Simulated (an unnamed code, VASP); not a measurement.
**Two plane-wave programs on Al2O3**

```
CELL_PARAMETERS angstrom
2.83780 0.00000 0.00000
-1.41890 2.45760 0.00000
0.00000 0.00000 9.64544
ATOMIC_POSITIONS crystal
Al 0.00000 0.00000 0.14999
Al 0.00000 0.00000 0.85001
O 0.33333 0.66667 0.22232
O 0.66667 0.33333 0.00000
O 0.33333 0.66667 0.77768
```

Alike in both runs: task single point; functional r2SCAN; k mesh 12 × 12 × 4; occupations gaussian, width 0.05 eV; no spin polarisation.

|  | VASP | unnamed code |
| --- | --- | --- |
| version | VASP 6.6.1 | unnamed code |
| potentials or method | VASP PAW PBE potentials, release 64 (Al, O) | scalar-relativistic, plane waves, PAW |
| plane-wave cutoff (eV) | 520 | 500 |
| valence electrons in the cell | 24 | 24 |

```tsv
	VASP	unnamed code	unnamed code less VASP
gap on the k mesh at the Fermi level (eV)	6.05	6.07	+0.021
least direct gap on the mesh (eV)	6.16	6.16	-0.005
pressure (GPa)	-2.2	-2.0	+0.12
traceless stress, the component that is largest in VASP (GPa)	-7.37	-7.07	+0.299
rms of the force components (eV/Å)	0.281	0.278	-0.0035
```

VASP's potentials were made for PBE, not for r2SCAN. Atom by atom the forces differ by 0.017 eV/Å (rms over components).

Cost of the runs:

|  | VASP | unnamed code |
| --- | --- | --- |
| wall time | not given | 15 s |
| run on | 1 core | 1 thread |
| processor | Intel Xeon 8259CL | virtual AMD Turin (Zen 5) |
| launch command | `mpirun -np 1 vasp_std > vasp.out` | `dft run input.yaml --threads 1 --pin off --max-ram 2560MiB --backend cpu --events-out ev --progress --plain --runs-dir out` |

Each time is that of a single run on a host shared with other jobs, which can slow it. A time includes anything else that the run computed. The unnamed code was a development build.
